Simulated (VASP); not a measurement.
Write the native input for VASP 6.6.1 that does the following.

- Task: single point
- Functional: LDA
- Potentials or basis: VASP PAW LDA potentials, release 64 (Cs_sv, Br)
- Cutoff: 500 eV
- k mesh: 6 × 6 × 6
- Occupations: fermi-dirac, width 0.05 eV
- Spin: no spin polarisation
- Dipole correction: no
- Further INCAR settings: ALGO = Normal; EDIFF = 1e-06; NBANDS = 15

The structure of CsBr lies in POSCAR:

```
CsBr
1.0
    4.3542695596      0.0000000000      0.0000000000
    0.0000000000      4.3542695596      0.0000000000
    0.0000000000      0.0000000000      4.3542695596
Cs Br
1 1
Direct
    0.0000000000      0.0000000000      0.0000000000
    0.5000000000      0.5000000000      0.5000000000
```

The input as run:

INCAR

```
PREC     = Accurate       # precision mode
ENCUT    = 500            # plane-wave cutoff, eV
EDIFF    = 1E-6           # SCF threshold, eV
ISMEAR   = -1             # smearing method
SIGMA    = 0.05           # smearing width, eV
LREAL    = F              # projectors in reciprocal space
LASPH    = T              # aspherical terms in the spheres
NELM     = 120            # most SCF steps
ALGO     = Normal         # electronic algorithm
ISIF     = 2              # what is computed and relaxed
LWAVE    = F              # write WAVECAR
LCHARG   = T              # write CHGCAR
GGA      = CA             # functional
LELF     = T              # ELF
LVHAR    = T            
NBANDS   = 15             # bands
GGA_COMPAT= F
```

KPOINTS

```
Automatic mesh
0
Gamma
  6 6 6
```

Potentials or basis: VASP PAW LDA potentials, release 64 (Cs_sv, Br).

Run with:

```bash
$ cat potpaw_LDA.64/Cs_sv/POTCAR potpaw_LDA.64/Br/POTCAR > POTCAR
$ mpirun -np 1 vasp_std > vasp.out
```

Results of the run:

* Pressure: -2.1 GPa
* Band gap on the k mesh: 3.96 eV (least direct gap 3.97 eV)

Caveat: spin-orbit coupling is left out, which moves the levels of the heavy elements.

Run time: 20 s on 1 thread of Intel(R) Xeon(R) Platinum 8259CL CPU @ 2.50GHz (Skylake/Cascade Lake), with other jobs on the host, peak memory 0.16 GiB.
